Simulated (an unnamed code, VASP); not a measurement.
# One calculation of BeCd15S16, two programs

The input INCAR:

```
PREC = Accurate
ENCUT = 520
EDIFF = 1E-8
ISMEAR = -1
SIGMA = 0.01
LREAL = Auto
LASPH = True
NELM = 60
ALGO = Normal
ISIF = 2
LWAVE = False
LCHARG = False
GGA = PE
LEFG = True
NBANDS = 161
LUSENCCL = False
```

The input KPOINTS:

```
regular mesh
0
Gamma
  3 3 2
```

Contents of POSCAR:

```
BeCd15S16
1.0
    8.3000000000      0.0000000000      0.0000000000
   -4.1500000000      7.1880108514      0.0000000000
    0.0000000000      0.0000000000     13.4740000000
Be Cd S
1 15 16
Direct
    0.1666666666      0.3333333334      0.0000000000
    0.1666666666      0.3333333334      0.5000000000
    0.1666666666      0.8333333334      0.0000000000
    0.1666666666      0.8333333334      0.5000000000
    0.6666666666      0.3333333334      0.0000000000
    0.6666666666      0.3333333334      0.5000000000
    0.6666666666      0.8333333334      0.0000000000
    0.6666666666      0.8333333334      0.5000000000
    0.3333333334      0.1666666666      0.2500000000
    0.3333333334      0.1666666666      0.7500000000
    0.3333333334      0.6666666666      0.2500000000
    0.3333333334      0.6666666666      0.7500000000
    0.8333333334      0.1666666666      0.2500000000
    0.8333333334      0.1666666666      0.7500000000
    0.8333333334      0.6666666666      0.2500000000
    0.8333333334      0.6666666666      0.7500000000
    0.1666666666      0.3333333334      0.1875000000
    0.1666666666      0.3333333334      0.6875000000
    0.1666666666      0.8333333334      0.1875000000
    0.1666666666      0.8333333334      0.6875000000
    0.6666666666      0.3333333334      0.1875000000
    0.6666666666      0.3333333334      0.6875000000
    0.6666666666      0.8333333334      0.1875000000
    0.6666666666      0.8333333334      0.6875000000
    0.3333333334      0.1666666666      0.4375000000
    0.3333333334      0.1666666666      0.9375000000
    0.3333333334      0.6666666666      0.4375000000
    0.3333333334      0.6666666666      0.9375000000
    0.8333333334      0.1666666666      0.4375000000
    0.8333333334      0.1666666666      0.9375000000
    0.8333333334      0.6666666666      0.4375000000
    0.8333333334      0.6666666666      0.9375000000
```

Input for the unnamed code:

```yaml
crystal:
  lattice:
    - [8.3, 0.0, 0.0]
    - [-4.15, 7.1880108514, 0.0]
    - [0.0, 0.0, 13.474]
  atoms:
    - { symbol: Be, position: [0.1666666666, 0.3333333334, 0.0] }
    - { symbol: Cd, position: [0.1666666666, 0.3333333334, 0.5] }
    - { symbol: Cd, position: [0.1666666666, 0.8333333334, 0.0] }
    - { symbol: Cd, position: [0.1666666666, 0.8333333334, 0.5] }
    - { symbol: Cd, position: [0.6666666666, 0.3333333334, 0.0] }
    - { symbol: Cd, position: [0.6666666666, 0.3333333334, 0.5] }
    - { symbol: Cd, position: [0.6666666666, 0.8333333334, 0.0] }
    - { symbol: Cd, position: [0.6666666666, 0.8333333334, 0.5] }
    - { symbol: Cd, position: [0.3333333334, 0.1666666666, 0.25] }
    - { symbol: Cd, position: [0.3333333334, 0.1666666666, 0.75] }
    - { symbol: Cd, position: [0.3333333334, 0.6666666666, 0.25] }
    - { symbol: Cd, position: [0.3333333334, 0.6666666666, 0.75] }
    - { symbol: Cd, position: [0.8333333334, 0.1666666666, 0.25] }
    - { symbol: Cd, position: [0.8333333334, 0.1666666666, 0.75] }
    - { symbol: Cd, position: [0.8333333334, 0.6666666666, 0.25] }
    - { symbol: Cd, position: [0.8333333334, 0.6666666666, 0.75] }
    - { symbol: S, position: [0.1666666666, 0.3333333334, 0.1875] }
    - { symbol: S, position: [0.1666666666, 0.3333333334, 0.6875] }
    - { symbol: S, position: [0.1666666666, 0.8333333334, 0.1875] }
    - { symbol: S, position: [0.1666666666, 0.8333333334, 0.6875] }
    - { symbol: S, position: [0.6666666666, 0.3333333334, 0.1875] }
    - { symbol: S, position: [0.6666666666, 0.3333333334, 0.6875] }
    - { symbol: S, position: [0.6666666666, 0.8333333334, 0.1875] }
    - { symbol: S, position: [0.6666666666, 0.8333333334, 0.6875] }
    - { symbol: S, position: [0.3333333334, 0.1666666666, 0.4375] }
    - { symbol: S, position: [0.3333333334, 0.1666666666, 0.9375] }
    - { symbol: S, position: [0.3333333334, 0.6666666666, 0.4375] }
    - { symbol: S, position: [0.3333333334, 0.6666666666, 0.9375] }
    - { symbol: S, position: [0.8333333334, 0.1666666666, 0.4375] }
    - { symbol: S, position: [0.8333333334, 0.1666666666, 0.9375] }
    - { symbol: S, position: [0.8333333334, 0.6666666666, 0.4375] }
    - { symbol: S, position: [0.8333333334, 0.6666666666, 0.9375] }
kpoints:
  mp_grid: { grid: [3, 3, 2] }
scf:
  occupations: { method: fermi_dirac, width: 0.01 }
hamiltonian:
  xc: pbe
  pseudopotentials: { kind: paw }
output:
  forces: true
  stress: true
  populations: true
  efg:
    quadrupole_moments_barn: { Be: 0.05288, S: -0.0694 }
    contact_densities: true
  write_density: true
  write_potential: true
  elf: true
  volumetric_format: npy
```

Alike in both runs: task electric field gradients; functional PBE; k mesh 3 × 3 × 2; occupations fermi-dirac, width 0.01 eV; no spin polarisation.

|  | VASP | unnamed code |
| --- | --- | --- |
| version | VASP 6.6.1 | unnamed code |
| potentials or method | VASP PAW PBE potentials, release 64 (Be, Cd, S) | plane-wave PAW, scalar-relativistic |
| plane-wave cutoff (eV) | 520 | 420 |
| valence electrons in the cell | 278 | 398 |

|  | VASP | unnamed code | unnamed code less VASP |
| --- | --- | --- | --- |
| gap on the k mesh at the Fermi level (eV) | 1.24 | 1.24 | -0.003 |
| pressure (GPa) | 1.2 | 0.8 | -0.32 |
| traceless stress, the component that is largest in VASP (GPa) | 0.41 | 0.40 | -0.014 |
| rms of the force components (eV/Å) | 0.352 | 0.345 | -0.0066 |
| size of Vzz on the site where it differs most (V/Å²) | 3.6 | 3.4 | -0.29 |

Atom by atom the forces differ by 0.007 eV/Å (rms over components). VASP's potentials hold 278 valence electrons a cell and the unnamed code's 398, so a difference there can come from the potentials and not from the codes.

Run times:

|  | unnamed code | VASP |
| --- | --- | --- |
| wall time | 30 s | not given |
| run on | 4 threads | 1 MPI rank |
| processor | Intel Xeon Platinum 8488C (Sapphire Rapids) | AMD EPYC 7R13 (Zen 3) |
| GPUs | none | 1 NVIDIA H100 GPU |
| launch command | `dft run input.yaml --threads 4 --pin off --max-ram 8192MiB --backend cpu --events-out ev --progress --plain --runs-dir out` | `mpirun -np 1 vasp_std > vasp.out` |

Each time is that of a single run on a host shared with other jobs, which can slow it. A run may also have computed things that aren't shown. The unnamed code was a development build. These times show the scale of the cost.
